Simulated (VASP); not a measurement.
# Ti2O in VASP: notebook

The runs below take Ti2O through single point, with PBEsol.

Everything below comes from runs of VASP 6.6.1. Logs are shortened: lines on timing, memory, paths and dates and some standing lists are left out, and cuts for length are marked.

**1. The cell of the first run**

The typed cell holds 3 atoms: a = 2.944 Å, b = 2.921 Å, c = 4.708 Å, α = 88.48°, β = 91.82°, γ = 119.47°.

**2. Single point, PBEsol (atoms moved at random and the cell strained at random)**

INCAR

```
PREC = Accurate
ENCUT = 520
EDIFF = 1E-6
ISMEAR = 0
SIGMA = 0.1
LREAL = F
LASPH = T
NELM = 60
ALGO = Normal
ISIF = 2
LWAVE = F
LCHARG = F
GGA = PS
NBANDS = 22
```

KPOINTS

```
regular mesh
0
Gamma
  12 12 6
```

POSCAR

```
Ti2O
1.0
    2.9432780955      0.0201131738     -0.0466091727
   -1.4542205283      2.5333845928      0.0388784197
   -0.0752446324      0.0290314697      4.7072549871
Ti O
2 1
Direct
    0.6755482196      0.3348340732      0.2828520726
    0.3249469338      0.6615028209      0.7101950052
    0.0014606901     -0.0158981989     -0.0027680215
```

Potentials or basis: VASP PAW PBE potentials, release 64 (Ti_sv, O).

Command:

```sh
cat potpaw_PBE.64/Ti_sv/POTCAR potpaw_PBE.64/O/POTCAR > POTCAR
mpirun -np 1 vasp_std > vasp.out
```

OUTCAR:

```text
PREC = Accurate
   ENCUT = 520
   EDIFF = 1E-6
   ISMEAR = 0
   LREAL = F
   LASPH = T
   NELM = 60
   ISIF = 2
   GGA = PS

 ion  position               nearest neighbor table
   1  0.676  0.335  0.283-   3 2.12   3 2.17   3 2.21   2 2.58   2 2.63   2 2.69
   2  0.325  0.662  0.710-   3 2.16   3 2.17   3 2.18   1 2.58   1 2.63   1 2.69
   3  0.001  0.984  0.997-   1 2.12   2 2.16   1 2.17   2 2.17   2 2.18   1 2.21

  LATTYP: Found a triclinic cell.
 ALAT       =     2.9437158324
 B/A-ratio  =     0.9924033716
 C/A-ratio  =     1.5993207614
 COS(alpha) =     0.0266098687
 COS(beta)  =     0.0317690915
 COS(gamma) =     0.4920014989

  Lattice vectors:

 A1 = (   2.9432780955,   0.0201131738,  -0.0466091727)
 A2 = (   1.4542205283,  -2.5333845928,  -0.0388784197)
 A3 = (   0.0752446324,  -0.0290314697,  -4.7072549871)

Analysis of symmetry for initial positions (statically):
=====================================================================
 Subroutine PRICEL returns:
 Original cell was already a primitive cell.

 Routine SETGRP: Setting up the symmetry group for a
 triclinic supercell.

 Subroutine GETGRP returns: Found  1 space group operations
 (whereof  1 operations were pure point group operations)
 out of a pool of  2 trial point group operations.

The static configuration has the point symmetry C_1 .

Analysis of symmetry for dynamics (positions and initial velocities):
=====================================================================
 Subroutine PRICEL returns:
 Original cell was already a primitive cell.

 Routine SETGRP: Setting up the symmetry group for a
 triclinic supercell.

 Subroutine GETGRP returns: Found  1 space group operations
 (whereof  1 operations were pure point group operations)
 out of a pool of  2 trial point group operations.

The dynamic configuration has the point symmetry C_1 .

 Subroutine INISYM returns: Found  1 space group operations
 (whereof  1 operations are pure point group operations),
 and found     1 'primitive' translations

----------------------------------------------------------------------------------------

                                     Primitive cell

  volume of cell :      35.2268

  direct lattice vectors                    reciprocal lattice vectors
     2.943278096  0.020113174 -0.046609173     0.338496581  0.194240104  0.004212853
    -1.454220528  2.533384593  0.038878420    -0.002726075  0.393201910 -0.002468605
    -0.075244632  0.029031470  4.707254987     0.003374160 -0.001324275  0.212500138

  length of vectors
     2.943715832  2.921353517  4.707945847     0.390290791  0.393219109  0.212531050

  position of ions in fractional coordinates (direct lattice)
     0.675548220  0.334834073  0.282852073
     0.324946934  0.661502821  0.710195005
     0.001460690  0.984101801  0.997231978

  ion indices of the primitive-cell ions
   primitive index   ion index
                 1           1
                 2           2
                 3           3

----------------------------------------------------------------------------------------

 KPOINTS: regular mesh

Automatic generation of k-mesh.
 Grid dimensions read from file:
 generate k-points for:   12   12    6

 Generating k-lattice:

  Cartesian coordinates                     Fractional coordinates (reciprocal lattice)
     0.028208048  0.016186675  0.000351071     0.083333333  0.000000000  0.000000000
    -0.000227173  0.032766826 -0.000205717     0.000000000  0.083333333  0.000000000
     0.000562360 -0.000220712  0.035416690    -0.000000000  0.000000000  0.166666667

  Length of vectors
     0.032524233  0.032768259  0.035421842

  Shift w.r.t. Gamma in fractional coordinates (k-lattice)
     0.000000000  0.000000000  0.000000000

 Subroutine IBZKPT returns following result:
 ===========================================

 Found    436 irreducible k-points:

 Following reciprocal coordinates:
            Coordinates               Weight
  0.000000  0.000000  0.000000      1.000000
  0.083333  0.000000  0.000000      2.000000
  0.166667  0.000000  0.000000      2.000000
  0.250000  0.000000  0.000000      2.000000
  0.333333  0.000000  0.000000      2.000000
  0.416667  0.000000  0.000000      2.000000
[... 16 lines left out ...]
  0.250000  0.166667 -0.000000      2.000000
  0.333333  0.166667  0.000000      2.000000
 [... further k-points ...]
   k-points           NKPTS =    436   k-points in BZ     NKDIM =    436   number of bands    NBANDS=     22
   number of dos      NEDOS =    301   number of ions     NIONS =      3
   total plane-waves  NPLWV =  20736
   dimension x,y,z NGX =    24 NGY =   24 NGZ =   36
   dimension x,y,z NGXF=    48 NGYF=   48 NGZF=   72
   ions per type =               2   1
   NGX,Y,Z   is equivalent  to a cutoff of  13.55, 13.66, 12.71 a.u.
   NGXF,Y,Z  is equivalent  to a cutoff of  27.11, 27.32, 25.42 a.u.
 SYSTEM =  unknown system
   PREC   = accura    normal or accurate (medium, high low for compatibility)
   ISTART =      0    job   : 0-new  1-cont  2-samecut
   ICHARG =      2    charge: 1-file 2-atom 10-const
   ISPIN  =      1    spin polarized calculation?
   LNONCOLLINEAR =      F non collinear calculations
   LSORBIT =      F    spin-orbit coupling
   LASPH  =      T    aspherical Exc in radial PAW
   ENCUT  =  520.0 eV  38.22 Ry    6.18 a.u.   5.47  5.43  8.75*2*pi/ulx,y,z
   NELM   =     60;   NELMIN=  2; NELMDL= -5     # of ELM steps
   EDIFF  = 0.1E-05   stopping-criterion for ELM
   LREAL  =      F    real-space projection
[... 7 lines left out ...]
   TEBEG  =    0.0;   TEEND  =   0.0 temperature during run
   PSTRESS=    0.0 pullay stress
   NELECT =      30.0000    total number of electrons
   NUPDOWN=      -1.0000    fix difference up-down
   EMIN   =  10.00;   EMAX   =-10.00  energy-range for DOS
   EFERMI =   0.00;   METHOD = LEGACY
   ISMEAR =     0;   SIGMA  =   0.10  broadening in eV -4-tet -1-fermi 0-gaus
   EFERMI_NEDOS =   21; number of points for ismear=-14 and -15
   IALGO  =     38    algorithm
   IMIX   =      4    mixing-type and parameters
     AMIX     =   0.40;   BMIX     =  1.00
     AMIX_MAG =   1.60;   BMIX_MAG =  1.00
  volume/ion in A,a.u.               =      11.74        79.24
  Fermi-wavevector in a.u.,A,eV,Ry     =   1.551758  2.932398 32.762204  2.407954
  Thomas-Fermi vector in A             =   2.656232
   LORBIT       =      0    0 simple, 1 ext, 2 COOP (PROOUT), +10 PAW based schemes
   GGA     = PS    functional components
   LHFCALC =     F    Hartree Fock is set to
   AEXX    =    0.0000 exact exchange contribution
   IVDW    =     0    specifies the selected vdW correction
   LEPSILON=     F    determine dielectric tensor
   LRPA    =     F    only Hartree local field effects (RPA)
 non-spin polarized calculation
 Gauss-broadening in eV      SIGMA  =   0.10
  energy-cutoff  :      520.00
  volume of cell :       35.23
 maximum number of plane-waves:       974
 NGX is ok and might be reduce to    24

 number of electron      30.0000000 magnetization

 Free energy of the ion-electron system (eV)
  ---------------------------------------------------
  ext. energy  EPLUGINS =         0.00000000
  ---------------------------------------------------
  free energy    TOTEN  =       -27.37271717 eV

  energy without entropy =      -27.36894125  energy(sigma->0) =      -27.37082921

 E-fermi :  10.1583     XC(G=0): -12.6403

 val. band max:       10.1562078536   @ k =   0.3333   0.0833   0.3333
 cond. band min:      10.1610590331   @ k =   0.0833  -0.0833   0.3333
 fundamental gap:      0.0048511795
 Fermi energy:        10.1583230305

 k-point     1 :       0.0000    0.0000    0.0000
  band No.  band energies     occupation
      1     -46.8194      2.00000
      2     -46.6064      2.00000
      3     -23.6552      2.00000
      4     -22.9033      2.00000
      5     -22.8540      2.00000
      6     -22.7468      2.00000
[... 14 lines left out ...]
     21      11.7289      0.00000
     22      14.1347      0.00000

 k-point     2 :       0.0833    0.0000    0.0000
  band No.  band energies     occupation
      1     -46.8111      2.00000
      2     -46.6049      2.00000
      3     -23.6346      2.00000
      4     -22.9517      2.00000
      5     -22.8691      2.00000
      6     -22.7644      2.00000
[... 14 lines left out ...]
     21      11.9100      0.00000
     22      13.8693      0.00000

 k-point     3 :       0.1667    0.0000    0.0000
  band No.  band energies     occupation
      1     -46.7875      2.00000
      2     -46.6014      2.00000
      3     -23.5772      2.00000
      4     -23.0663      2.00000
      5     -22.9050      2.00000
      6     -22.8586      2.00000
[... 14 lines left out ...]
     21      12.2956      0.00000
     22      13.3763      0.00000

 k-point     4 :       0.2500    0.0000    0.0000
  band No.  band energies     occupation
      1     -46.7531      2.00000
      2     -46.5988      2.00000
      3     -23.4984      2.00000
      4     -23.2079      2.00000
      5     -22.9791      2.00000
      6     -22.9488      2.00000
[... 14 lines left out ...]
     21      12.7078      0.00000
     22      13.3317      0.00000

 k-point     5 :       0.3333    0.0000    0.0000
  band No.  band energies     occupation
      1     -46.7143      2.00000
      2     -46.6005      2.00000
      3     -23.4343      2.00000
      4     -23.3390      2.00000
      5     -23.0632      2.00000
      6     -22.9899      2.00000
[... 417 lines left out ...]
 k-point    22 :       0.1667    0.1667    0.0000
  band No.  band energies     occupation
      1     -46.7343      2.00000
      2     -46.5976      2.00000
      3     -23.4620      2.00000
      4     -23.2183      2.00000
      5     -23.1165      2.00000
      6     -22.9054      2.00000
[... 14 lines left out ...]
     21      13.0613      0.00000
     22      13.4282      0.00000

 k-point    23 :       0.2500    0.1667   -0.0000
  band No.  band energies     occupation
      1     -46.6984      2.00000
      2     -46.6013      2.00000
      3     -23.4187      2.00000
      4     -23.3022      2.00000
      5     -23.1718      2.00000
      6     -22.9538      2.00000
[... 14 lines left out ...]
     21      13.4263      0.00000
     22      13.8999      0.00000

 k-point    24 :       0.3333    0.1667    0.0000
  band No.  band energies     occupation
      1     -46.6647      2.00000
      2     -46.6110      2.00000
      3     -23.4375      2.00000
      4     -23.3473      2.00000
      5     -23.1575      2.00000
      6     -22.9900      2.00000
[... 14 lines left out ...]
     21      13.5142      0.00000
     22      14.0366      0.00000

 [... further k-points ...]

------------------------ aborting loop because EDIFF is reached ----------------------------------------

  FORCE on cell =-STRESS in cart. coord.  units (eV):
  Direction    XX          YY          ZZ          XY          YZ          ZX
  --------------------------------------------------------------------------------------
  -------------------------------------------------------------------------------------
  Total       -0.3250804     -0.0765970      2.1743569      0.0202384     -0.3021779      0.7559324
  in kB      -14.7852243     -3.4837673     98.8935456      0.9204769    -13.7435793     34.3811264
  external PRESSURE =      26.8748513 kB  Pullay stress =       0.0000000 kB

 VOLUME and BASIS-vectors are now :
 -----------------------------------------------------------------------------
  energy-cutoff  :      520.00
  volume of cell :       35.23
      direct lattice vectors                 reciprocal lattice vectors
     2.943278096  0.020113174 -0.046609173     0.338496581  0.194240104  0.004212853
    -1.454220528  2.533384593  0.038878420    -0.002726075  0.393201910 -0.002468605
    -0.075244632  0.029031470  4.707254987     0.003374160 -0.001324275  0.212500138

 POSITION                                       TOTAL-FORCE (eV/Angst)
 -----------------------------------------------------------------------------------
      1.48012      0.87006      1.31299        -0.054810     -0.180427     -2.132917
     -0.05900      1.70299      3.35364         0.204990     -0.062596      2.197243
     -1.50184      2.52209      4.73242        -0.150181      0.243023     -0.064326
 -----------------------------------------------------------------------------------
    total drift:                               -0.000113      0.000165      0.000393

  FREE ENERGIE OF THE ION-ELECTRON SYSTEM (eV)
  ---------------------------------------------------
  free  energy   TOTEN  =       -27.3727171704 eV

  energy  without entropy=      -27.3689412511  energy(sigma->0) =      -27.37082921
```

Run time: 3.2 min. Hardware: 1 thread of Intel Xeon 6975P-C (Granite Rapids), shared host; peak memory 0.38 GiB.

Results:

- Free energy: -27.3727 eV
- Pressure: 2.7 GPa
- Largest force: 2.208 eV/Å
- Band gap on the k mesh: zero (bands 15 and 16 overlap by 0.74 eV)

Forces on the atoms (eV/Å):
```
Ti  -0.055 -0.180 -2.133
Ti   0.205 -0.063  2.197
O   -0.150  0.243 -0.064
```

Caveat: the cell differs from its parent crystal (atoms moved at random and the cell strained at random); the stress differs along the axes, from -1 to 10 GPa; the PAW data sets were made with another functional, which shifts forces and pressure a little.

**3. Single point, PBEsol**

This run uses another cell than the first one, of 11.60 Å³/atom.

INCAR

```
SYSTEM = Ti2O
PREC = Accurate
ENCUT = 520
EDIFF = 1E-6
ISMEAR = 0
SIGMA = 0.1
LREAL = .False.
LASPH = .True.
NELM = 60
ALGO = Normal
ISIF = 2
LWAVE = .False.
LCHARG = .False.
GGA = PS
NBANDS = 22
```

KPOINTS

```
Automatic mesh
0
Gamma
  24 24 12
  0 0 0
```

POSCAR

```
Ti2O
1.0
    2.9193980238      0.0000000000      0.0000000000
   -1.4596990119      2.5282728524      0.0000000000
    0.0000000000      0.0000000000      4.7130000000
Ti O
2 1
Direct
    0.6666666667      0.3333333333      0.2787400000
    0.3333333333      0.6666666667      0.7212600000
    0.0000000000      0.0000000000      0.0000000000
```

Potentials or basis: VASP PAW PBE potentials, release 64 (Ti_sv, O).

Command:

```sh
cat potpaw_PBE.64/Ti_sv/POTCAR potpaw_PBE.64/O/POTCAR > POTCAR
mpirun -np 1 vasp_std > vasp.out
```

Run time: 3 min. Hardware: 1 thread of Intel Xeon 6975P-C (Granite Rapids), shared host; peak memory 0.52 GiB.

Results (log left out):

* Free energy: -27.5180 eV
* Pressure: 4.7 GPa
* Largest force: 1.279 eV/Å
* Band gap on the k mesh: zero (bands 15 and 16 overlap by 0.88 eV)

Forces in eV/Å, atoms in the order of the input:
```
Ti   0.000  0.000 -1.279
Ti   0.000  0.000  1.279
O    0.000  0.000  0.000
```

Stress tensor (GPa, compression positive):
```
3.06 0.00 0.00
0.00 3.06 0.00
0.00 0.00 7.89
```

Levels at points of the mesh, in eV from the Fermi level:
```csv
k point,band 12,band 13,band 14,band 15,band 16,band 17,band 18,band 19
"(0.00, 0.00, 0.00)",-5.78,-3.74,-0.44,0.34,0.42,0.42,0.92,0.92
"(0.50, 0.00, 0.00)",-6.31,-2.87,-1.40,-0.48,1.23,1.67,2.96,3.05
"(0.00, 0.00, 0.50)",-5.87,-2.05,-1.60,0.07,0.07,1.41,1.96,1.96
"(0.50, 0.00, 0.50)",-6.21,-1.64,-1.43,-0.64,-0.45,0.79,2.94,3.07
```

Caveat: the cell stands under pressure; the PAW data sets were made with another functional, which shifts forces and pressure a little.
